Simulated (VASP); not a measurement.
# CsPbCl3 (Pm-3m) in VASP: single point with PBE

Aim: the single point of CsPbCl3 with PBE.

Everything below comes from runs of VASP 6.6.1. Logs are shortened: lines on timing, memory, paths and dates and some standing lists are left out, and cuts for length are marked.

## (1) The cell of the first run

Symmetry: Pm-3m, No. 221, cubic system. Conventional cell: a = 5.040 Å, b = 5.040 Å, c = 5.040 Å, α = 90.00°, β = 90.00°, γ = 90.00°. Within 3.3 Å of Pb (site symmetry m-3m) lie 6 Cl at 2.52 Å. Cl (site symmetry 4/mmm) has 2 Pb at 2.52 Å within 3.3 Å. Cs (site symmetry m-3m) has 12 Cl at 3.56 Å and 8 Pb at 4.36 Å within 4.7 Å.

## (2) Single point, PBE, non-collinear spin, zero start, spin-orbit coupling

Input file INCAR:

```
ALGO = Normal ; EDIFF = 1E-7
ENCUT = 520 ; GGA = PE
GGA_COMPAT = False ; ISIF = 2
ISMEAR = -1 ; LASPH = True
LCHARG = True ; LNONCOLLINEAR = True
LORBIT = 11 ; LORBMOM = True
LREAL = False ; LSORBIT = True
LVHAR = True ; LWAVE = False
MAGMOM = 0 0 0 0 0 0 0 0 0 0 0 0 0 0 0 ; NBANDS = 59
NELM = 150 ; PREC = Accurate
SIGMA = 0.1
```

Input file KPOINTS:

```
k-points
0
Gamma
  6 6 6
```

Input file POSCAR:

```
CsPbCl3
1.0
    5.0397449162      0.0000000000      0.0000000000
    0.0000000000      5.0397449162      0.0000000000
    0.0000000000      0.0000000000      5.0397449162
Pb Cl Cs
1 3 1
Direct
    0.5000000000      0.5000000000      0.5000000000
    0.0000000000      0.5000000000      0.5000000000
    0.5000000000      0.0000000000      0.5000000000
    0.5000000000      0.5000000000      0.0000000000
    0.0000000000      0.0000000000      0.0000000000
```

Potentials or basis: VASP PAW PBE potentials, release 64 (Pb_d, Cl, Cs_sv).

Run with:

```bash
cat potpaw_PBE.64/Pb_d/POTCAR potpaw_PBE.64/Cl/POTCAR potpaw_PBE.64/Cs_sv/POTCAR > POTCAR
mpirun -np 1 vasp_ncl > vasp.out
```

OUTCAR:

```text
EDIFF = 1E-7
   ENCUT = 520
   GGA = PE
   ISIF = 2
   ISMEAR = -1
   LASPH = True
   LNONCOLLINEAR = True
   LORBIT = 11
   LREAL = False
   LSORBIT = True
   NELM = 150
   PREC = Accurate

 ion  position               nearest neighbor table
   1  0.500  0.500  0.500-   2 2.52   3 2.52   4 2.52   4 2.52   3 2.52   2 2.52
   2  0.000  0.500  0.500-   1 2.52   1 2.52
   3  0.500  0.000  0.500-   1 2.52   1 2.52
   4  0.500  0.500  0.000-   1 2.52   1 2.52
   5  0.000  0.000  0.000-

  LATTYP: Found a simple cubic cell.
 ALAT       =     5.0397449162

  Lattice vectors:

 A1 = (   5.0397449162,   0.0000000000,   0.0000000000)
 A2 = (   0.0000000000,   5.0397449162,   0.0000000000)
 A3 = (   0.0000000000,   0.0000000000,   5.0397449162)

Analysis of symmetry for initial positions (statically):
=====================================================================
 Subroutine PRICEL returns:
 Original cell was already a primitive cell.

 Routine SETGRP: Setting up the symmetry group for a
 simple cubic supercell.

 Subroutine GETGRP returns: Found 48 space group operations
 (whereof 48 operations were pure point group operations)
 out of a pool of 48 trial point group operations.

The static configuration has the point symmetry O_h .

Analysis of symmetry for dynamics (positions and initial velocities):
=====================================================================
 Subroutine PRICEL returns:
 Original cell was already a primitive cell.

 Routine SETGRP: Setting up the symmetry group for a
 simple cubic supercell.

 Subroutine GETGRP returns: Found 48 space group operations
 (whereof 48 operations were pure point group operations)
 out of a pool of 48 trial point group operations.

The dynamic configuration has the point symmetry O_h .

Analysis of structural, dynamic, and magnetic symmetry:
=====================================================================
 Subroutine PRICEL returns:
 Original cell was already a primitive cell.

 Routine SETGRP: Setting up the symmetry group for a
 simple cubic supercell.

 Subroutine GETGRP returns: Found 48 space group operations
 (whereof 48 operations were pure point group operations)
 out of a pool of 48 trial point group operations.

The overall configuration has the point symmetry O_h .

 Subroutine INISYM returns: Found 48 space group operations
 (whereof 48 operations are pure point group operations),
 and found     1 'primitive' translations

----------------------------------------------------------------------------------------

                                     Primitive cell

  volume of cell :     128.0046

  direct lattice vectors                    reciprocal lattice vectors
     5.039744916  0.000000000  0.000000000     0.198422741  0.000000000  0.000000000
     0.000000000  5.039744916  0.000000000     0.000000000  0.198422741  0.000000000
     0.000000000  0.000000000  5.039744916     0.000000000  0.000000000  0.198422741

  length of vectors
     5.039744916  5.039744916  5.039744916     0.198422741  0.198422741  0.198422741

  position of ions in fractional coordinates (direct lattice)
     0.500000000  0.500000000  0.500000000
     0.000000000  0.500000000  0.500000000
     0.500000000  0.000000000  0.500000000
     0.500000000  0.500000000  0.000000000
     0.000000000  0.000000000  0.000000000

  ion indices of the primitive-cell ions
   primitive index   ion index
                 1           1
                 2           2
                 3           3
                 4           4
                 5           5

----------------------------------------------------------------------------------------

 KPOINTS: k-points

Automatic generation of k-mesh.
 Grid dimensions read from file:
 generate k-points for:    6    6    6
[... 109 lines left out ...]

  energy without entropy =      -15.40175162  energy(sigma->0) =      -15.40230366

 E-fermi :   6.1959     XC(G=0):  -9.2928

 val. band max:        5.8027655226   @ k =   0.5000   0.5000   0.5000
 cond. band min:       6.6012278629   @ k =   0.5000   0.5000   0.3333
 fundamental gap:      0.7984623403
 Fermi energy:         6.1959125030

 k-point     1 :       0.0000    0.0000    0.0000
  band No.  band energies     occupation
      1     -16.8781      1.00000
      2     -16.8781      1.00000
      3     -13.5045      1.00000
      4     -13.5045      1.00000
      5     -13.5045      1.00000
      6     -13.5045      1.00000
[... 1169 lines left out ...]
     55      10.2607      0.00000
     56      10.2607      0.00000
 [bands above 56 left out]

------------------------ aborting loop because EDIFF is reached ----------------------------------------

  FORCE on cell =-STRESS in cart. coord.  units (eV):
  Direction    XX          YY          ZZ          XY          YZ          ZX
  --------------------------------------------------------------------------------------
  -------------------------------------------------------------------------------------
  Total       16.0607501     16.0607501     16.0607501      0.0000000      0.0000000      0.0000000
  in kB      201.0253107    201.0253107    201.0253107      0.0000000      0.0000000      0.0000000
  external PRESSURE =     201.0253107 kB  Pullay stress =       0.0000000 kB

 VOLUME and BASIS-vectors are now :
 -----------------------------------------------------------------------------
  energy-cutoff  :      520.00
  volume of cell :      128.00
      direct lattice vectors                 reciprocal lattice vectors
     5.039744916  0.000000000  0.000000000     0.198422741  0.000000000  0.000000000
     0.000000000  5.039744916  0.000000000     0.000000000  0.198422741  0.000000000
     0.000000000  0.000000000  5.039744916     0.000000000  0.000000000  0.198422741

 POSITION                                       TOTAL-FORCE (eV/Angst)
 -----------------------------------------------------------------------------------
      2.51987      2.51987      2.51987         0.000000      0.000000      0.000000
      0.00000      2.51987      2.51987         0.000000      0.000000      0.000000
      2.51987      0.00000      2.51987         0.000000      0.000000      0.000000
      2.51987      2.51987      0.00000         0.000000      0.000000      0.000000
      0.00000      0.00000      0.00000         0.000000      0.000000      0.000000
 -----------------------------------------------------------------------------------
    total drift:                                0.000000     -0.000000     -0.000000

  FREE ENERGIE OF THE ION-ELECTRON SYSTEM (eV)
  ---------------------------------------------------
  free  energy   TOTEN  =       -15.4028557055 eV

  energy  without entropy=      -15.4017516189  energy(sigma->0) =      -15.40230366

 orbital moment (x)

 # of ion     p       d       tot
 ----------------------------------------
  1         0.000   0.000   0.000
  2        -0.000   0.000  -0.000
  3         0.000   0.000   0.000
  4         0.000   0.000   0.000
  5        -0.000   0.000  -0.000
 ----------------------------------------
            0.000   0.000   0.000

 orbital moment (y)

 # of ion     p       d       tot
 ----------------------------------------
  1        -0.000   0.000   0.000
  2        -0.000   0.000  -0.000
  3         0.000   0.000   0.000
  4         0.000   0.000   0.000
  5         0.000   0.000   0.000
 ----------------------------------------
            0.000   0.000   0.000

 orbital moment (z)

 # of ion     p       d       tot
 ----------------------------------------
  1         0.000   0.000   0.000
  2         0.000   0.000   0.000
  3         0.000   0.000   0.000
  4         0.000   0.000   0.000
  5         0.000  -0.000  -0.000
 ----------------------------------------
            0.000  -0.000  -0.000

 Spin-Orbit-Coupling matrix elements

 Ion:    1  E_soc:     -0.8435412
 l=   1
     0.0000000    -0.0731684    -0.0731684
    -0.0731684     0.0000000    -0.0731684
    -0.0731684    -0.0731684     0.0000000
 l=   2
     0.0000000    -0.0136622     0.0000000    -0.0136622    -0.0537596
    -0.0136622     0.0000000    -0.0403197    -0.0136622    -0.0134399
     0.0000000    -0.0403197     0.0000000    -0.0403197     0.0000000
    -0.0136622    -0.0136622    -0.0403197     0.0000000    -0.0134399
    -0.0537596    -0.0134399     0.0000000    -0.0134399     0.0000000
 l=   3
     0.0000000     0.0000000     0.0000000     0.0000000     0.0000000     0.0000000     0.0000000
     0.0000000     0.0000000     0.0000000     0.0000000     0.0000000     0.0000000     0.0000000
     0.0000000     0.0000000     0.0000000     0.0000000     0.0000000     0.0000000     0.0000000
     0.0000000     0.0000000     0.0000000     0.0000000     0.0000000     0.0000000     0.0000000
[... 69 lines left out ...]
 l=   2
     0.0000000    -0.0000020     0.0000000    -0.0000020    -0.0000182
    -0.0000020     0.0000000    -0.0000137    -0.0000020    -0.0000046
     0.0000000    -0.0000137     0.0000000    -0.0000137     0.0000000
    -0.0000020    -0.0000020    -0.0000137     0.0000000    -0.0000046
    -0.0000182    -0.0000046     0.0000000    -0.0000046     0.0000000
 l=   3
     0.0000000     0.0000000     0.0000000     0.0000000     0.0000000     0.0000000     0.0000000
     0.0000000     0.0000000     0.0000000     0.0000000     0.0000000     0.0000000     0.0000000
     0.0000000     0.0000000     0.0000000     0.0000000     0.0000000     0.0000000     0.0000000
     0.0000000     0.0000000     0.0000000     0.0000000     0.0000000     0.0000000     0.0000000
     0.0000000     0.0000000     0.0000000     0.0000000     0.0000000     0.0000000     0.0000000
     0.0000000     0.0000000     0.0000000     0.0000000     0.0000000     0.0000000     0.0000000
     0.0000000     0.0000000     0.0000000     0.0000000     0.0000000     0.0000000     0.0000000

 total charge

# of ion       s       p       d       tot
------------------------------------------
    1        1.517   0.739   9.933  12.188
    2        1.614   3.585   0.000   5.199
    3        1.614   3.585   0.000   5.199
    4        1.614   3.585   0.000   5.199
    5        1.836   4.717   0.032   6.584
--------------------------------------------------
tot          8.194  16.212   9.965  34.371

 magnetization (x)

# of ion       s       p       d       tot
------------------------------------------
    1        0.000   0.000  -0.000  -0.000
    2        0.000  -0.000   0.000  -0.000
    3       -0.000  -0.000   0.000  -0.000
    4        0.000  -0.000   0.000  -0.000
    5        0.000  -0.000   0.000  -0.000
--------------------------------------------------
tot         -0.000  -0.000  -0.000  -0.000

 magnetization (y)

# of ion       s       p       d       tot
------------------------------------------
    1       -0.000   0.000   0.000  -0.000
    2        0.000  -0.000   0.000   0.000
    3       -0.000  -0.000   0.000  -0.000
    4        0.000   0.000   0.000   0.000
    5        0.000   0.000  -0.000   0.000
--------------------------------------------------
tot          0.000   0.000  -0.000   0.000

 magnetization (z)

# of ion       s       p       d       tot
------------------------------------------
    1        0.000   0.000  -0.000   0.000
    2       -0.000   0.000   0.000   0.000
    3        0.000  -0.000   0.000  -0.000
    4       -0.000   0.000   0.000   0.000
    5        0.000   0.000  -0.000   0.000
--------------------------------------------------
tot          0.000   0.000  -0.000   0.000
```

It took 14 min on 1 thread of Intel Xeon (Emerald Rapids), shared host; peak memory 0.62 GiB.

What came out:

```
Free energy                                           : -15.4029 eV
Pressure                                              : 20.1 GPa
Net moment                                            : 0.00 μB per cell
Valence electrons inside the program's atomic spheres : Pb 12.19; Cl 5.20; Cs 6.58
```

Moments on the atoms (μB; x, y, z):
```
Pb  0.00 0.00 0.00
Cl  0.00 0.00 0.00
Cl  0.00 0.00 0.00
Cl  0.00 0.00 0.00
Cs  0.00 0.00 0.00
```

Caveat: the cell stands under pressure.
